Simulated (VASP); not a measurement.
Input of a VASP 6.6.1 run:

INCAR

```
SYSTEM = Se
PREC = Accurate
ENCUT = 520
EDIFF = 1E-6
ISMEAR = 0
SIGMA = 0.03
LREAL = .FALSE.
LASPH = .TRUE.
NELM = 80
ALGO = Normal
ISIF = 2
LWAVE = .FALSE.
LCHARG = .FALSE.
GGA = PS
IVDW = 12
NBANDS = 16
```

KPOINTS

```
regular mesh
0
G
  12 12 8
  0 0 0
```

Contents of POSCAR:

```
Se
1.0
    3.9758927057      0.0000000000      0.0000000000
   -1.9879463528      3.4432240858      0.0000000000
    0.0000000000      0.0000000000      4.9086371344
Se
3
Direct
    0.3039804700      0.0000000000      0.3333333333
    0.0000000000      0.3039804700      0.6666666667
    0.6960195300      0.6960195300      0.0000000000
```

Potentials or basis: VASP PAW PBE potentials, release 64 (Se).

Launch:

```console
$ cat potpaw_PBE.64/Se/POTCAR > POTCAR
$ mpirun -np 1 vasp_std > vasp.out
```

(1) Estimate the band gap on the k mesh.

(2) Predict the largest force.

Results:

(1) zero (bands 9 and 10 overlap by 0.91 eV).

(2) 0.381 eV/Å.

Caveat: the cell stands under tension; the PAW data sets were made with another functional, which shifts forces and pressure a little.

Run time: the PBEsol+D3(BJ) single point behind this (3 atoms in its input) took 45 s (wall time) on one MPI rank of Intel Xeon 6975P-C (Granite Rapids). The host was shared, so the time is rough.
